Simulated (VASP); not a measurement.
# Ir in VASP: notebook, part 2 of 2

VASP 6.6.1. Earlier steps stand in the parts before.

### Step 4. Single point, PBEsol (strain +0.015 along x and y, +0.015 along z)

INCAR reads:

```
PREC = Accurate
ENCUT = 520
EDIFF = 1E-7
ISMEAR = 0
SIGMA = 0.15
LREAL = F
LASPH = T
NELM = 80
ALGO = Normal
ISIF = 2
LWAVE = F
LCHARG = T
GGA = PS
LELF = T
LVHAR = T
NBANDS = 10
```

KPOINTS reads:

```
Automatic mesh
0
Gamma
  22 22 22
```

POSCAR reads:

```
Ir
1.0
    0.0000000000      1.9484955000      1.9484955000
    1.9484955000      0.0000000000      1.9484955000
    1.9484955000      1.9484955000      0.0000000000
Ir
1
Direct
    0.0000000000      0.0000000000      0.0000000000
```

Potentials or basis: VASP PAW PBE potentials, release 64 (Ir).

The run is started by

```
cat potpaw_PBE.64/Ir/POTCAR > POTCAR
mpirun -np 1 vasp_std > vasp.out
```

OUTCAR:

```text
PREC = Accurate
   ENCUT = 520
   EDIFF = 1E-7
   ISMEAR = 0
   LREAL = F
   LASPH = T
   NELM = 80
   ISIF = 2
   GGA = PS

 ion  position               nearest neighbor table
   1  0.000  0.000  0.000-

  LATTYP: Found a face centered cubic cell.
 ALAT       =     3.8969910000

  Lattice vectors:

 A1 = (   0.0000000000,   1.9484955000,   1.9484955000)
 A2 = (   1.9484955000,   0.0000000000,   1.9484955000)
 A3 = (   1.9484955000,   1.9484955000,   0.0000000000)

Analysis of symmetry for initial positions (statically):
=====================================================================
 Subroutine PRICEL returns:
 Original cell was already a primitive cell.

 Routine SETGRP: Setting up the symmetry group for a
 face centered cubic supercell.

 Subroutine GETGRP returns: Found 48 space group operations
 (whereof 48 operations were pure point group operations)
 out of a pool of 48 trial point group operations.

The static configuration has the point symmetry O_h .

Analysis of symmetry for dynamics (positions and initial velocities):
=====================================================================
 Subroutine PRICEL returns:
 Original cell was already a primitive cell.

 Routine SETGRP: Setting up the symmetry group for a
 face centered cubic supercell.

 Subroutine GETGRP returns: Found 48 space group operations
 (whereof 48 operations were pure point group operations)
 out of a pool of 48 trial point group operations.

The dynamic configuration has the point symmetry O_h .

 Subroutine INISYM returns: Found 48 space group operations
 (whereof 48 operations are pure point group operations),
 and found     1 'primitive' translations

----------------------------------------------------------------------------------------

                                     Primitive cell

  volume of cell :      14.7955

  direct lattice vectors                    reciprocal lattice vectors
     0.000000000  1.948495500  1.948495500    -0.256608240  0.256608240  0.256608240
     1.948495500  0.000000000  1.948495500     0.256608240 -0.256608240  0.256608240
     1.948495500  1.948495500  0.000000000     0.256608240  0.256608240 -0.256608240

  length of vectors
     2.755588762  2.755588762  2.755588762     0.444458509  0.444458509  0.444458509

  position of ions in fractional coordinates (direct lattice)
     0.000000000  0.000000000  0.000000000

  ion indices of the primitive-cell ions
   primitive index   ion index
                 1           1

----------------------------------------------------------------------------------------

 KPOINTS: Automatic mesh

Automatic generation of k-mesh.
 Grid dimensions read from file:
 generate k-points for:   22   22   22

 Generating k-lattice:

  Cartesian coordinates                     Fractional coordinates (reciprocal lattice)
    -0.011664011  0.011664011  0.011664011     0.045454545  0.000000000  0.000000000
     0.011664011 -0.011664011  0.011664011     0.000000000  0.045454545  0.000000000
     0.011664011  0.011664011 -0.011664011     0.000000000  0.000000000  0.045454545

  Length of vectors
     0.020202659  0.020202659  0.020202659

  Shift w.r.t. Gamma in fractional coordinates (k-lattice)
     0.000000000  0.000000000  0.000000000

 Subroutine IBZKPT returns following result:
 ===========================================

 Found    328 irreducible k-points:

 Following reciprocal coordinates:
            Coordinates               Weight
  0.000000  0.000000  0.000000      1.000000
  0.045455  0.000000  0.000000      8.000000
  0.090909  0.000000  0.000000      8.000000
  0.136364  0.000000  0.000000      8.000000
  0.181818  0.000000  0.000000      8.000000
  0.227273  0.000000  0.000000      8.000000
[... 16 lines left out ...]
  0.500000  0.045455  0.000000     24.000000
 -0.454545  0.045455  0.000000     24.000000
 [... further k-points ...]
   k-points           NKPTS =    328   k-points in BZ     NKDIM =    328   number of bands    NBANDS=     10
   number of dos      NEDOS =    301   number of ions     NIONS =      1
   total plane-waves  NPLWV =   8000
   dimension x,y,z NGX =    20 NGY =   20 NGZ =   20
   dimension x,y,z NGXF=    40 NGYF=   40 NGZF=   40
   ions per type =               1
   NGX,Y,Z   is equivalent  to a cutoff of  12.07, 12.07, 12.07 a.u.
   NGXF,Y,Z  is equivalent  to a cutoff of  24.13, 24.13, 24.13 a.u.
 SYSTEM =  unknown system
   PREC   = accura    normal or accurate (medium, high low for compatibility)
   ISTART =      0    job   : 0-new  1-cont  2-samecut
   ICHARG =      2    charge: 1-file 2-atom 10-const
   ISPIN  =      1    spin polarized calculation?
   LNONCOLLINEAR =      F non collinear calculations
   LSORBIT =      F    spin-orbit coupling
   LASPH  =      T    aspherical Exc in radial PAW
   ENCUT  =  520.0 eV  38.22 Ry    6.18 a.u.   5.12  5.12  5.12*2*pi/ulx,y,z
   NELM   =     80;   NELMIN=  2; NELMDL= -5     # of ELM steps
   EDIFF  = 0.1E-06   stopping-criterion for ELM
   LREAL  =      F    real-space projection
   EDIFFG = 0.1E-05   stopping-criterion for IOM
   NSW    =      0    number of steps for IOM
   IBRION =     -1    ionic relax: 0-MD 1-quasi-New 2-CG
   NFREE  =      0    steps in history (QN), initial steepest desc. (CG)
   ISIF   =      2    stress and relaxation
   ISYM   =      2    0-nonsym 1-usesym 2-fastsym
   POTIM  = 0.5000    time-step for ionic-motion
   TEBEG  =    0.0;   TEEND  =   0.0 temperature during run
   PSTRESS=    0.0 pullay stress
   NELECT =       9.0000    total number of electrons
   NUPDOWN=      -1.0000    fix difference up-down
   EMIN   =  10.00;   EMAX   =-10.00  energy-range for DOS
   EFERMI =   0.00;   METHOD = LEGACY
   ISMEAR =     0;   SIGMA  =   0.15  broadening in eV -4-tet -1-fermi 0-gaus
   EFERMI_NEDOS =   21; number of points for ismear=-14 and -15
   IALGO  =     38    algorithm
   IMIX   =      4    mixing-type and parameters
     AMIX     =   0.40;   BMIX     =  1.00
     AMIX_MAG =   1.60;   BMIX_MAG =  1.00
  volume/ion in A,a.u.               =      14.80        99.84
  Fermi-wavevector in a.u.,A,eV,Ry     =   1.387116  2.621270 26.178862  1.924092
  Thomas-Fermi vector in A             =   2.511368
   LORBIT       =      0    0 simple, 1 ext, 2 COOP (PROOUT), +10 PAW based schemes
   GGA     = PS    functional components
   LHFCALC =     F    Hartree Fock is set to
   AEXX    =    0.0000 exact exchange contribution
   IVDW    =     0    specifies the selected vdW correction
   LEPSILON=     F    determine dielectric tensor
   LRPA    =     F    only Hartree local field effects (RPA)
 non-spin polarized calculation
 Gauss-broadening in eV      SIGMA  =   0.15
  energy-cutoff  :      520.00
  volume of cell :       14.80
 maximum number of plane-waves:       411
   NGX = 11   NGY = 11   NGZ = 11

 number of electron       9.0000000 magnetization

 Free energy of the ion-electron system (eV)
  ---------------------------------------------------
  ext. energy  EPLUGINS =         0.00000000
  ---------------------------------------------------
  free energy    TOTEN  =        -9.78323530 eV

  energy without entropy =       -9.77006227  energy(sigma->0) =       -9.77664878

 E-fermi :   9.4537     XC(G=0): -13.8400

 val. band max:        9.4451186644   @ k =  -0.1818   0.1364   0.0455
 cond. band min:       9.4559685511   @ k =   0.3636   0.1818   0.0000
 fundamental gap:      0.0108498868
 Fermi energy:         9.4536970296

 k-point     1 :       0.0000    0.0000    0.0000
  band No.  band energies     occupation
      1      -1.2278      2.00000
      2       5.8380      2.00000
      3       5.8380      2.00000
      4       5.8380      2.00000
      5       8.3660      2.00000
      6       8.3660      2.00000
      7      23.8821      0.00000
      8      29.1886      0.00000
      9      29.1886      0.00000
     10      29.1886      0.00000
[... 287 lines left out ...]
 k-point    24 :      -0.4545    0.0455    0.0000
  band No.  band energies     occupation
      1       1.8807      2.00000
      2       5.7028      2.00000
      3       5.8204      2.00000
      4       8.2745      2.00000
      5      10.1861      0.00000
      6      10.7337      0.00000
      7      16.4426      0.00000
      8      23.5905      0.00000
      9      28.5813      0.00000
     10      29.0349      0.00000

 [... further k-points ...]

------------------------ aborting loop because EDIFF is reached ----------------------------------------

  FORCE on cell =-STRESS in cart. coord.  units (eV):
  Direction    XX          YY          ZZ          XY          YZ          ZX
  --------------------------------------------------------------------------------------
  -------------------------------------------------------------------------------------
  Total       -1.5507923     -1.5507923     -1.5507923      0.0000000     -0.0000000      0.0000000
  in kB     -167.9329794   -167.9329794   -167.9329794      0.0000000     -0.0000000      0.0000000
  external PRESSURE =    -167.9329794 kB  Pullay stress =       0.0000000 kB

 VOLUME and BASIS-vectors are now :
 -----------------------------------------------------------------------------
  energy-cutoff  :      520.00
  volume of cell :       14.80
      direct lattice vectors                 reciprocal lattice vectors
     0.000000000  1.948495500  1.948495500    -0.256608240  0.256608240  0.256608240
     1.948495500  0.000000000  1.948495500     0.256608240 -0.256608240  0.256608240
     1.948495500  1.948495500  0.000000000     0.256608240  0.256608240 -0.256608240

 POSITION                                       TOTAL-FORCE (eV/Angst)
 -----------------------------------------------------------------------------------
      0.00000      0.00000      0.00000         0.000000     -0.000000      0.000000
 -----------------------------------------------------------------------------------
    total drift:                                0.000000      0.000000     -0.000000

  FREE ENERGIE OF THE ION-ELECTRON SYSTEM (eV)
  ---------------------------------------------------
  free  energy   TOTEN  =        -9.7832353009 eV

  energy  without entropy=       -9.7700622654  energy(sigma->0) =       -9.77664878
```

OSZICAR:

```text
N       E                     dE             d eps       ncg     rms          rms(c)
DAV:   1     0.470012877988E+02    0.47001E+02   -0.43107E+03  6616   0.811E+02
DAV:   2    -0.951045808353E+01   -0.56512E+02   -0.53556E+02  6724   0.195E+02
DAV:   3    -0.104349553517E+02   -0.92450E+00   -0.91812E+00  7534   0.303E+01
DAV:   4    -0.104440475232E+02   -0.90922E-02   -0.90902E-02  7394   0.281E+00
DAV:   5    -0.104442370859E+02   -0.18956E-03   -0.18956E-03  7406   0.394E-01    0.140E+01
DAV:   6    -0.987769037017E+01    0.56655E+00   -0.11012E+00  7318   0.125E+01    0.526E+00
DAV:   7    -0.979000543251E+01    0.87685E-01   -0.27971E-01  7762   0.572E+00    0.148E+00
DAV:   8    -0.978779416987E+01    0.22113E-02   -0.19531E-03  7036   0.434E-01    0.120E+00
DAV:   9    -0.978323751423E+01    0.45567E-02   -0.23122E-03  7258   0.687E-01    0.232E-02
DAV:  10    -0.978323346093E+01    0.40533E-05   -0.12977E-05  9286   0.371E-02    0.169E-02
DAV:  11    -0.978323525864E+01   -0.17977E-05   -0.99956E-07  7186   0.636E-03    0.156E-03
DAV:  12    -0.978323530090E+01   -0.42253E-07   -0.19281E-08  4444   0.161E-03
   1 F= -.97832353E+01 E0= -.97766488E+01  d E =-.131730E-01
```

It took 17 s on 1 thread of Intel Xeon 6975P-C (Granite Rapids), shared host; peak memory 0.17 GiB.

What came out:

* Free energy: -9.7832 eV
* Pressure: -16.8 GPa
* Band gap on the k mesh: zero (an odd number of electrons rules out a gap without spin polarisation)

Caveat: the cell differs from its parent crystal (strain +0.015 along x and y, +0.015 along z); the cell stands under tension; the PAW data sets were made with another functional, which shifts forces and pressure a little; spin-orbit coupling is left out, which moves the levels of the heavy elements.

### Step 5. Single point, PBEsol (strain +0.030 along x and y, +0.030 along z)

INCAR reads:

```
PREC = Accurate
ENCUT = 520
EDIFF = 1E-6
ISMEAR = 0
SIGMA = 0.15
LREAL = False
LASPH = True
NELM = 60
ALGO = Normal
ISIF = 2
LWAVE = False
LCHARG = False
GGA = PS
NBANDS = 10
```

KPOINTS is that of step 4.

POSCAR reads:

```
Ir
1.0
    0.0000000000      1.9772910000      1.9772910000
    1.9772910000      0.0000000000      1.9772910000
    1.9772910000      1.9772910000      0.0000000000
Ir
1
Direct
    0.0000000000      0.0000000000      0.0000000000
```

The run is started by

```
cat potpaw_PBE.64/Ir/POTCAR > POTCAR
mpirun -np 1 vasp_std > vasp.out
```

Wall time 16 s (1 thread of Intel Xeon 6975P-C (Granite Rapids), shared host); peak memory 0.19 GiB.

The run converged. Its results:

- Free energy: -9.6883 eV
- Pressure: -28.5 GPa
- Band gap on the k mesh: zero (an odd number of electrons rules out a gap without spin polarisation)

Levels at points of the mesh, in eV from the Fermi level:
```csv
k point,band 1,band 2,band 3,band 4,band 5,band 6,band 7,band 8
"(0.00, 0.00, 0.00)",-10.22,-3.38,-3.38,-3.38,-1.02,-1.02,14.49,19.54
"(0.50, 0.00, 0.00)",-7.21,-3.45,-3.45,-0.55,0.78,0.78,6.39,14.00
"(0.50, 0.50, 0.00)",-6.94,-6.42,0.76,1.27,1.27,1.71,9.33,11.28
```

Caveat: the cell differs from its parent crystal (strain +0.030 along x and y, +0.030 along z); the cell stands under tension; the PAW data sets were made with another functional, which shifts forces and pressure a little; spin-orbit coupling is left out, which moves the levels of the heavy elements.

### Step 6. Single point, PBEsol (strain -0.030 along x and y, -0.015 along z)

INCAR reads:

```
ALGO = Fast ; EDIFF = 1E-6
ENCUT = 520 ; GGA = PS
ISIF = 2 ; ISMEAR = 0
LASPH = True ; LCHARG = True
LELF = True ; LREAL = False
LVHAR = True ; LWAVE = False
NBANDS = 10 ; NELM = 60
PREC = Accurate ; SIGMA = 0.15
```

KPOINTS reads:

```
k-points
0
Gamma
  22 22 22
```

POSCAR reads:

```
Ir
1.0
    0.0000000000      1.8621090000      1.8909045000
    1.8621090000      0.0000000000      1.8909045000
    1.8621090000      1.8621090000      0.0000000000
Ir
1
Direct
    0.0000000000      0.0000000000      0.0000000000
```

Potentials or basis: VASP PAW PBE potentials, release 64 (Ir).

The run is started by

```
cat potpaw_PBE.64/Ir/POTCAR > POTCAR
mpirun -np 1 vasp_std > vasp.out
```

OUTCAR:

```text
EDIFF = 1E-6
   ENCUT = 520
   GGA = PS
   ISIF = 2
   ISMEAR = 0
   LASPH = True
   LREAL = False
   NELM = 60
   PREC = Accurate

 ion  position               nearest neighbor table
   1  0.000  0.000  0.000-

  LATTYP: Found a body centered tetragonal cell.
 ALAT       =     2.6334198024
 C/A-ratio  =     1.4360828443

  Lattice vectors:

 A1 = (  -1.8621090000,   0.0000000000,   1.8909045000)
 A2 = (   1.8621090000,   0.0000000000,   1.8909045000)
 A3 = (   0.0000000000,   1.8621090000,  -1.8909045000)

[... 491 lines left out ...]

 [... further k-points ...]

------------------------ aborting loop because EDIFF is reached ----------------------------------------

  FORCE on cell =-STRESS in cart. coord.  units (eV):
  Direction    XX          YY          ZZ          XY          YZ          ZX
  --------------------------------------------------------------------------------------
  -------------------------------------------------------------------------------------
  Total        2.9413502      2.9413502      2.3485132      0.0000000     -0.0000000      0.0000000
  in kB      359.3747226    359.3747226    286.9417851      0.0000000     -0.0000000      0.0000000
  external PRESSURE =     335.2304101 kB  Pullay stress =       0.0000000 kB

 VOLUME and BASIS-vectors are now :
 -----------------------------------------------------------------------------
  energy-cutoff  :      520.00
  volume of cell :       13.11
      direct lattice vectors                 reciprocal lattice vectors
     0.000000000  1.862109000  1.890904500    -0.268512745  0.268512745  0.264423719
     1.862109000  0.000000000  1.890904500     0.268512745 -0.268512745  0.264423719
     1.862109000  1.862109000  0.000000000     0.268512745  0.268512745 -0.264423719

 POSITION                                       TOTAL-FORCE (eV/Angst)
 -----------------------------------------------------------------------------------
      0.00000      0.00000      0.00000        -0.000000      0.000000      0.000000
 -----------------------------------------------------------------------------------
    total drift:                                0.000000     -0.000000     -0.000000

  FREE ENERGIE OF THE ION-ELECTRON SYSTEM (eV)
  ---------------------------------------------------
  free  energy   TOTEN  =        -9.7235631920 eV

  energy  without entropy=       -9.7127770187  energy(sigma->0) =       -9.71817011
```

OSZICAR:

```text
N       E                     dE             d eps       ncg     rms          rms(c)
DAV:   1     0.484234825573E+02    0.48423E+02   -0.44512E+03 16792   0.831E+02
[... 11 lines left out ...]
RMM:  13    -0.972368666929E+01   -0.34138E-05   -0.13395E-05 19900   0.245E-02    0.459E-01
RMM:  14    -0.972362483233E+01    0.61837E-04   -0.33439E-05 23422   0.681E-02    0.320E-01
RMM:  15    -0.972357851050E+01    0.46322E-04   -0.78344E-05 28119   0.911E-02    0.821E-02
RMM:  16    -0.972357380287E+01    0.47076E-05   -0.26233E-06 18883   0.176E-02    0.446E-02
RMM:  17    -0.972357191493E+01    0.18879E-05   -0.76952E-07 10707   0.797E-03    0.419E-02
RMM:  18    -0.972356560316E+01    0.63118E-05   -0.29465E-06 15645   0.209E-02    0.439E-02
RMM:  19    -0.972356310177E+01    0.25014E-05   -0.46119E-06 18240   0.238E-02    0.285E-02
RMM:  20    -0.972356319204E+01   -0.90276E-07   -0.12983E-06 10255   0.126E-02
   1 F= -.97235632E+01 E0= -.97181701E+01  d E =-.107862E-01
```

Run time: 65 s. Hardware: 1 thread of Intel Xeon 6975P-C (Granite Rapids), shared host; peak memory 0.23 GiB.

What came out:

* Free energy: -9.7236 eV
* Pressure: 33.5 GPa
* Band gap on the k mesh: zero (an odd number of electrons rules out a gap without spin polarisation)

Caveat: the cell differs from its parent crystal (strain -0.030 along x and y, -0.015 along z); the stress differs along the axes, from 29 to 36 GPa; the PAW data sets were made with another functional, which shifts forces and pressure a little; spin-orbit coupling is left out, which moves the levels of the heavy elements.

### Step 7. Summary

```csv
cell,gap on the mesh (eV),pressure (GPa)
"a = 2.633 Å, angles 60.0°, 1 atom",none,42.3
"a = 2.674 Å, angles 60.0°, 1 atom",none,17.7
"a = 2.756 Å, angles 60.0°, 1 atom",none,-16.8
"a = 2.796 Å, angles 60.0°, 1 atom",none,-28.5
"a = 2.654, b = 2.654, c = 2.633 Å, angles 60.3, 60.3, 59.5°, 1 atom",none,33.5
```

Alike in all rows: task single point; level PBEsol; potentials or basis VASP PAW PBE potentials, release 64 (Ir); no spin polarisation; k mesh 22 × 22 × 22; cutoff (eV) 520; smearing gaussian 0.15 eV.

Caveats: the PAW data sets were made with another functional, which shifts forces and pressure a little; spin-orbit coupling is left out, which moves the levels of the heavy elements; the cell stands under pressure (at least some runs); the cell stands under tension (at least some runs); the stress differs along the axes, from 29 to 36 GPa (at least some runs).

Total energies depend on the potentials used, so only differences within one code and one set of settings carry meaning.

The gap in the log of VASP goes by the Fermi energy; the results here count the filled bands.